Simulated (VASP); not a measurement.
# ZnGa15HO24 (a cell with a defect) in VASP: single point with PBE

Aim: the single point of ZnGa15HO24 (a cell with a defect) with PBE.

All numbers are computed with VASP 6.6.1; they aren't measurements. Logs are shortened: lines on timing, memory, paths and dates and some standing lists are left out, and cuts for length are marked.

## 1. The cell of the first run

The cell holds a defect, 41 atoms: a = 7.640 Å, b = 7.757 Å, c = 8.519 Å, α = 72.52°, β = 75.43°, γ = 67.18°.

## 2. Single point, PBE

Input file INCAR:

```
PREC = Accurate
ENCUT = 520
EDIFF = 1E-6
ISMEAR = 0
SIGMA = 0.01
LREAL = Auto
LASPH = True
NELM = 80
ALGO = Normal
ISIF = 2
LWAVE = False
LCHARG = False
GGA = PE
NBANDS = 202
KPAR = 2
NCORE = 2
```

Input file KPOINTS:

```
Automatic mesh
0
Gamma
  2 2 2
  0.5 0.5 0.5
```

Input file POSCAR:

```
ZnGa15HO24
1.0
    4.8247076521     -1.5417565259      5.7191861571
    6.2274305605      4.6252695777      0.0114918243
   -1.4027229084      6.1670261037      5.7076943328
Zn Ga O H
1 15 24 1
Direct
    0.6749288883      0.4877183086      0.0538828316
    0.9653425620      0.2158958997      0.8320113594
    0.4677170935      0.7139118188      0.3292680185
    0.2123910560      0.9688716679      0.5763716968
    0.0394980855      0.7887102839      0.1673596113
    0.2857613575      0.5389529187      0.9181726590
    0.7846743116      0.0315947899      0.4214677385
    0.5375074664      0.2913057062      0.6677282052
    0.9051995558      0.4189419799      0.4228886132
    0.1684728841      0.1581937591      0.1620164547
    0.6484564382      0.6767603103      0.6588565296
    0.4032730715      0.9254857615      0.9016807108
    0.8504871379      0.8372210393      0.8355709189
    0.1017974096      0.5860615936      0.5871887285
    0.6060349176      0.0823167135      0.0849144005
    0.3515247614      0.3362111597      0.3378687328
    0.4259435834      0.9129601319      0.6705434354
    0.6793218858      0.6515620483      0.4318931020
    0.1800862700      0.1520395221      0.9311393494
    0.9177256110      0.3865870888      0.1889516233
    0.3224398095      0.3521186379      0.5704667787
    0.5742694066      0.1008424679      0.3169597955
    0.0727832960      0.6024221342      0.8184758844
    0.8270953870      0.8448317770      0.0679624819
    0.6560470853      0.7090960210      0.8824647631
    0.9152251385      0.4360189507      0.6529625692
    0.4181959001      0.9359030282      0.1512291193
    0.1636237705      0.1889143732      0.3996677059
    0.0858500640      0.5676728277      0.3454172095
    0.3351435107      0.3203526502      0.0972200429
    0.8444463708      0.8148551564      0.5934233627
    0.5880024892      0.0732371161      0.8453499238
    0.7528944100      0.2433260102      0.5028958136
    0.0014816353      0.9965643043      0.2547319433
    0.5015407924      0.4984877045      0.7545539544
    0.2545273483      0.7465356532      0.0025006662
    1.0004094203      0.0107339669      0.7419820365
    0.2503015815      0.7610006936      0.4917988659
    0.7535491596      0.2490754115      0.9932650793
    0.4931119835      0.5088290945      0.2513589130
    0.8447731587      0.2981918806      0.2329528081
```

Potentials or basis: VASP PAW PBE potentials, release 64 (Zn, Ga_d, O, H).

The run is started by

```bash
$ cat potpaw_PBE.64/Zn/POTCAR potpaw_PBE.64/Ga_d/POTCAR potpaw_PBE.64/O/POTCAR potpaw_PBE.64/H/POTCAR > POTCAR
$ mpirun -np 4 vasp_std > vasp.out
```

OUTCAR:

```text
PREC = Accurate
   ENCUT = 520
   EDIFF = 1E-6
   ISMEAR = 0
   LREAL = Auto
   LASPH = True
   NELM = 80
   ISIF = 2
   GGA = PE

 ion  position               nearest neighbor table
   1  0.675  0.488  0.054-  25 1.87  40 1.90  39 1.90  20 2.19
   2  0.965  0.216  0.832-  39 1.83  19 1.86  37 1.87  26 1.90
   3  0.468  0.714  0.329-  40 1.83  18 1.86  38 1.87  27 1.90
   4  0.212  0.969  0.576-  17 1.84  38 1.85  37 1.85  28 1.89
   5  0.039  0.789  0.167-  24 1.86  36 1.86  34 1.87  29 1.90
   6  0.286  0.539  0.918-  23 1.85  35 1.86  36 1.86  30 1.89
   7  0.785  0.032  0.421-  22 1.85  31 1.86  33 1.88  34 1.88
   8  0.538  0.291  0.668-  21 1.86  35 1.86  33 1.87  32 1.88
   9  0.905  0.419  0.423-  18 1.96  33 1.99  29 2.00  26 2.03  20 2.06  28 2.10
  10  0.168  0.158  0.162-  19 1.96  34 1.99  30 1.99  27 2.02  20 2.06  28 2.10
  11  0.648  0.677  0.659-  18 1.95  17 1.97  35 1.98  25 2.01  31 2.04  26 2.17
  12  0.403  0.925  0.902-  19 1.95  17 1.96  36 1.99  25 2.02  32 2.03  27 2.18
  13  0.850  0.837  0.836-  24 1.96  37 1.96  23 1.96  25 1.99  32 2.13  31 2.13
  14  0.102  0.586  0.587-  21 1.95  23 1.96  38 1.96  26 2.05  31 2.08  29 2.14
  15  0.606  0.082  0.085-  39 1.91  22 1.97  24 1.97  27 2.03  32 2.10  30 2.18
  16  0.352  0.336  0.338-  40 1.91  22 1.97  21 1.97  28 2.04  29 2.13  30 2.13
  17  0.426  0.913  0.671-   4 1.84  12 1.96  11 1.97
  18  0.679  0.652  0.432-   3 1.86  11 1.95   9 1.96
  19  0.180  0.152  0.931-   2 1.86  12 1.95  10 1.96
  20  0.918  0.387  0.189-  41 0.98   9 2.06  10 2.06   1 2.19
  21  0.322  0.352  0.570-   8 1.86  14 1.95  16 1.97
  22  0.574  0.101  0.317-   7 1.85  15 1.97  16 1.97
  23  0.073  0.602  0.818-   6 1.85  14 1.96  13 1.96
  24  0.827  0.845  0.068-   5 1.86  13 1.96  15 1.97
  25  0.656  0.709  0.882-   1 1.87  13 1.99  11 2.01  12 2.02
  26  0.915  0.436  0.653-   2 1.90   9 2.03  14 2.05  11 2.17
  27  0.418  0.936  0.151-   3 1.90  10 2.02  15 2.03  12 2.18
  28  0.164  0.189  0.400-   4 1.89  16 2.04  10 2.10   9 2.10
  29  0.086  0.568  0.345-   5 1.90   9 2.00  16 2.13  14 2.14
  30  0.335  0.320  0.097-   6 1.89  10 1.99  16 2.13  15 2.18
  31  0.844  0.815  0.593-   7 1.86  11 2.04  14 2.08  13 2.13
  32  0.588  0.073  0.845-   8 1.88  12 2.03  15 2.10  13 2.13
  33  0.753  0.243  0.503-   8 1.87   7 1.88   9 1.99
  34  0.001  0.997  0.255-   5 1.87   7 1.88  10 1.99
  35  0.502  0.498  0.755-   6 1.86   8 1.86  11 1.98
  36  0.255  0.747  0.003-   6 1.86   5 1.86  12 1.99
  37  0.000  0.011  0.742-   4 1.85   2 1.87  13 1.96
  38  0.250  0.761  0.492-   4 1.85   3 1.87  14 1.96
  39  0.754  0.249  0.993-   2 1.83   1 1.90  15 1.91
  40  0.493  0.509  0.251-   3 1.83   1 1.90  16 1.91
  41  0.845  0.298  0.233-  20 0.98

  LATTYP: Found a triclinic cell.
 ALAT       =    21.5755152223
 B/A-ratio  =     1.1216836021
 C/A-ratio  =     0.8997350033
 COS(alpha) =     0.0002845175
 COS(beta)  =     0.5388315875
 COS(gamma) =     0.8414546944

  Lattice vectors:

 A1 = (  18.6822916815, -10.7922956815,   0.0344754729)
 A2 = (  23.5069993336,  -0.0000000001,   5.7536616300)
 A3 = (   1.4027229084, -18.5010783110,  -5.7076943328)

Analysis of symmetry for initial positions (statically):
=====================================================================
 Subroutine PRICEL returns:
 Original cell was already a primitive cell.

 Routine SETGRP: Setting up the symmetry group for a
 triclinic supercell.

 Subroutine GETGRP returns: Found  1 space group operations
 (whereof  1 operations were pure point group operations)
 out of a pool of  2 trial point group operations.

The static configuration has the point symmetry C_1 .

Analysis of symmetry for dynamics (positions and initial velocities):
=====================================================================
 Subroutine PRICEL returns:
 Original cell was already a primitive cell.

 Routine SETGRP: Setting up the symmetry group for a
 triclinic supercell.

 Subroutine GETGRP returns: Found  1 space group operations
 (whereof  1 operations were pure point group operations)
 out of a pool of  2 trial point group operations.

The dynamic configuration has the point symmetry C_1 .

 Subroutine INISYM returns: Found  1 space group operations
 (whereof  1 operations are pure point group operations),
 and found     1 'primitive' translations

----------------------------------------------------------------------------------------

                                     Primitive cell

  volume of cell :     438.6037

  direct lattice vectors                    reciprocal lattice vectors
     4.824707652 -1.541756526  5.719186157     0.060028573 -0.081076355  0.102353669
     6.227430561  4.625269578  0.011491824     0.100478506  0.081076355 -0.062907450
    -1.402722908  6.167026104  5.707694333    -0.060351737  0.081076355  0.072769005

  length of vectors
     7.639627439  7.757199373  8.519249798     0.143711790  0.143619821  0.124543308

  position of ions in fractional coordinates (direct lattice)
     0.674928888  0.487718309  0.053882832
     0.965342562  0.215895900  0.832011359
     0.467717093  0.713911819  0.329268019
     0.212391056  0.968871668  0.576371697
     0.039498085  0.788710284  0.167359611
     0.285761358  0.538952919  0.918172659
[... 33 lines left out ...]
     0.493111984  0.508829095  0.251358913
     0.844773159  0.298191881  0.232952808

  ion indices of the primitive-cell ions
   primitive index   ion index
                 1           1
                 2           2
                 3           3
                 4           4
                 5           5
                 6           6
[... 33 lines left out ...]
                40          40
                41          41

----------------------------------------------------------------------------------------

 KPOINTS: Automatic mesh

Automatic generation of k-mesh.
 Grid dimensions read from file:
 generate k-points for:    2    2    2

 Generating k-lattice:

  Cartesian coordinates                     Fractional coordinates (reciprocal lattice)
     0.030014286 -0.040538178  0.051176834     0.500000000 -0.000000000 -0.000000000
     0.050239253  0.040538178 -0.031453725     0.000000000  0.500000000 -0.000000000
    -0.030175868  0.040538178  0.036384502    -0.000000000  0.000000000  0.500000000

  Length of vectors
     0.071855895  0.071809910  0.062271654

  Shift w.r.t. Gamma in fractional coordinates (k-lattice)
     0.500000000  0.500000000  0.500000000

 Subroutine IBZKPT returns following result:
 ===========================================

 Found      4 irreducible k-points:

 Following reciprocal coordinates:
            Coordinates               Weight
  0.250000  0.250000  0.250000      2.000000
 -0.250000  0.250000  0.250000      2.000000
  0.250000 -0.250000  0.250000      2.000000
 -0.250000 -0.250000  0.250000      2.000000
   k-points           NKPTS =      4   k-points in BZ     NKDIM =      4   number of bands    NBANDS=    202
   number of dos      NEDOS =    301   number of ions     NIONS =     41
   total plane-waves  NPLWV = 230400
   dimension x,y,z NGX =    60 NGY =   60 NGZ =   64
   dimension x,y,z NGXF=   120 NGYF=  120 NGZF=  128
   ions per type =               1  15  24   1
   NGX,Y,Z   is equivalent  to a cutoff of  13.06, 12.86, 12.49 a.u.
   NGXF,Y,Z  is equivalent  to a cutoff of  26.11, 25.72, 24.98 a.u.
 SYSTEM =  unknown system
   PREC   = accura    normal or accurate (medium, high low for compatibility)
   ISTART =      0    job   : 0-new  1-cont  2-samecut
   ICHARG =      2    charge: 1-file 2-atom 10-const
   ISPIN  =      1    spin polarized calculation?
   LNONCOLLINEAR =      F non collinear calculations
   LSORBIT =      F    spin-orbit coupling
   LASPH  =      T    aspherical Exc in radial PAW
   ENCUT  =  520.0 eV  38.22 Ry    6.18 a.u.  14.20 14.42 15.84*2*pi/ulx,y,z
   NELM   =     80;   NELMIN=  2; NELMDL= -5     # of ELM steps
   EDIFF  = 0.1E-05   stopping-criterion for ELM
   LREAL  =      T    real-space projection
   EDIFFG = 0.1E-04   stopping-criterion for IOM
   NSW    =      0    number of steps for IOM
   IBRION =     -1    ionic relax: 0-MD 1-quasi-New 2-CG
   NFREE  =      0    steps in history (QN), initial steepest desc. (CG)
   ISIF   =      2    stress and relaxation
   ISYM   =      2    0-nonsym 1-usesym 2-fastsym
   POTIM  = 0.5000    time-step for ionic-motion
   TEBEG  =    0.0;   TEEND  =   0.0 temperature during run
   PSTRESS=    0.0 pullay stress
   NELECT =     352.0000    total number of electrons
   NUPDOWN=      -1.0000    fix difference up-down
   EMIN   =  10.00;   EMAX   =-10.00  energy-range for DOS
   EFERMI =   0.00;   METHOD = LEGACY
   ISMEAR =     0;   SIGMA  =   0.01  broadening in eV -4-tet -1-fermi 0-gaus
   EFERMI_NEDOS =   21; number of points for ismear=-14 and -15
   IALGO  =     38    algorithm
   IMIX   =      4    mixing-type and parameters
     AMIX     =   0.40;   BMIX     =  1.00
     AMIX_MAG =   1.60;   BMIX_MAG =  1.00
  volume/ion in A,a.u.               =      10.70        72.19
  Fermi-wavevector in a.u.,A,eV,Ry     =   1.521359  2.874951 31.491123  2.314532
  Thomas-Fermi vector in A             =   2.630085
   LORBIT       =      0    0 simple, 1 ext, 2 COOP (PROOUT), +10 PAW based schemes
   GGA     = PE    functional components
   LHFCALC =     F    Hartree Fock is set to
   AEXX    =    0.0000 exact exchange contribution
   IVDW    =     0    specifies the selected vdW correction
   LEPSILON=     F    determine dielectric tensor
   LRPA    =     F    only Hartree local field effects (RPA)
 non-spin polarized calculation
 Gauss-broadening in eV      SIGMA  =   0.01
  energy-cutoff  :      520.00
  volume of cell :      438.60
 maximum number of plane-waves:     11819
 NGX is ok and might be reduce to    60

 number of electron     352.0000002 magnetization

 Free energy of the ion-electron system (eV)
  ---------------------------------------------------
  ext. energy  EPLUGINS =         0.00000000
  ---------------------------------------------------
  free energy    TOTEN  =      -239.08344999 eV

  energy without entropy =     -239.08344999  energy(sigma->0) =     -239.08344999

 E-fermi :   3.4760     XC(G=0): -11.3761

 val. band max:        3.4186231505   @ k =   0.2500   0.2500   0.2500
 cond. band min:       6.2775116059   @ k =   0.2500   0.2500   0.2500
 fundamental gap:      2.8588884554
 Fermi energy:         3.4760042575

 k-point     1 :       0.2500    0.2500    0.2500
  band No.  band energies     occupation
      1     -15.9392      2.00000
      2     -15.1370      2.00000
      3     -14.7190      2.00000
      4     -14.5429      2.00000
      5     -14.4853      2.00000
      6     -14.3941      2.00000
[... 753 lines left out ...]
    187      10.0254      0.00000
    188      10.1837      0.00000
 [bands above 188 left out]

------------------------ aborting loop because EDIFF is reached ----------------------------------------

  FORCE on cell =-STRESS in cart. coord.  units (eV):
  Direction    XX          YY          ZZ          XY          YZ          ZX
  --------------------------------------------------------------------------------------
  -------------------------------------------------------------------------------------
  Total        8.4014286      6.4884168      8.6475623     -0.1413776     -0.0573006     -2.3761826
  in kB       30.6896142     23.7015650     31.5887169     -0.5164387     -0.2093137     -8.6799676
  external PRESSURE =      28.6599653 kB  Pullay stress =       0.0000000 kB

 VOLUME and BASIS-vectors are now :
 -----------------------------------------------------------------------------
  energy-cutoff  :      520.00
  volume of cell :      438.60
      direct lattice vectors                 reciprocal lattice vectors
     4.824707652 -1.541756526  5.719186157     0.060028573 -0.081076355  0.102353669
     6.227430561  4.625269578  0.011491824     0.100478506  0.081076355 -0.062907450
    -1.402722908  6.167026104  5.707694333    -0.060351737  0.081076355  0.072769005

 POSITION                                       TOTAL-FORCE (eV/Angst)
 -----------------------------------------------------------------------------------
      6.21798      1.54755      4.17320         0.017231     -0.003560      0.019497
      4.83489      4.64129     10.27232         0.000101      0.019178      0.008581
      6.24056      4.61153      4.56253         0.005641     -0.017172      0.008037
      6.24982      7.70834      4.51559        -0.006963      0.001159      0.014453
      4.86745      4.61921      1.19020        -0.003845     -0.006234     -0.015016
      3.44707      7.71462      6.88116        -0.000561     -0.010187     -0.008908
[... 33 lines left out ...]
      5.19523      3.14335      4.26073        -0.029700      0.062992     -0.000804
      5.60598      1.51341      6.16447        -0.133209     -0.004553     -0.010981
 -----------------------------------------------------------------------------------
    total drift:                               -0.009165      0.003582     -0.011396

  FREE ENERGIE OF THE ION-ELECTRON SYSTEM (eV)
  ---------------------------------------------------
  free  energy   TOTEN  =      -239.0834499930 eV

  energy  without entropy=     -239.0834499930  energy(sigma->0) =     -239.08344999
```

Wall time 5.1 min (4 MPI ranks of Intel Xeon Platinum 8259CL at 2.50GHz (Skylake/Cascade Lake), shared host); peak memory 0.42 GiB.

What came out:

| Quantity | Value |
| --- | --- |
| Free energy | -239.0834 eV |
| Pressure | 2.9 GPa |
| Largest force | 0.134 eV/Å |
| Band gap on the k mesh | 2.86 eV |

Forces in eV/Å, atoms in the order of the input:
```
Zn   0.017 -0.004  0.019
Ga   0.000  0.019  0.009
Ga   0.006 -0.017  0.008
Ga  -0.007  0.001  0.014
Ga  -0.004 -0.006 -0.015
Ga  -0.001 -0.010 -0.009
Ga  -0.016 -0.006 -0.002
Ga  -0.008  0.009 -0.001
Ga  -0.003 -0.005 -0.009
Ga  -0.011  0.007 -0.024
Ga  -0.009 -0.012 -0.002
Ga  -0.006  0.018  0.001
Ga   0.010  0.001 -0.006
Ga   0.003  0.004  0.004
Ga   0.013  0.002 -0.003
Ga   0.013  0.003 -0.006
O    0.021 -0.002 -0.032
O    0.020 -0.007 -0.019
O    0.015  0.002 -0.013
O    0.111  0.000  0.015
O   -0.022 -0.003  0.011
O   -0.018  0.001  0.012
O   -0.016 -0.001  0.018
O   -0.019  0.001  0.027
O    0.049  0.005 -0.034
O   -0.010  0.005  0.001
O   -0.013 -0.009  0.004
O   -0.009 -0.001 -0.001
O    0.020 -0.004  0.008
O    0.006  0.004  0.017
O    0.024  0.003  0.002
O    0.013  0.000  0.008
O    0.013 -0.008  0.001
O    0.013  0.005  0.007
O    0.005 -0.004  0.006
O    0.003  0.005  0.011
O   -0.003 -0.008 -0.006
O   -0.002  0.003 -0.008
O   -0.036 -0.052  0.002
O   -0.030  0.063 -0.001
H   -0.133 -0.005 -0.011
```

Levels at points of the mesh, in eV from the valence-band top:
```tsv
k point	band 174	band 175	band 176	band 177	band 178	band 179
(0.25, 0.25, 0.25)	-0.22	-0.10	0.00	2.86	5.27	5.49
```
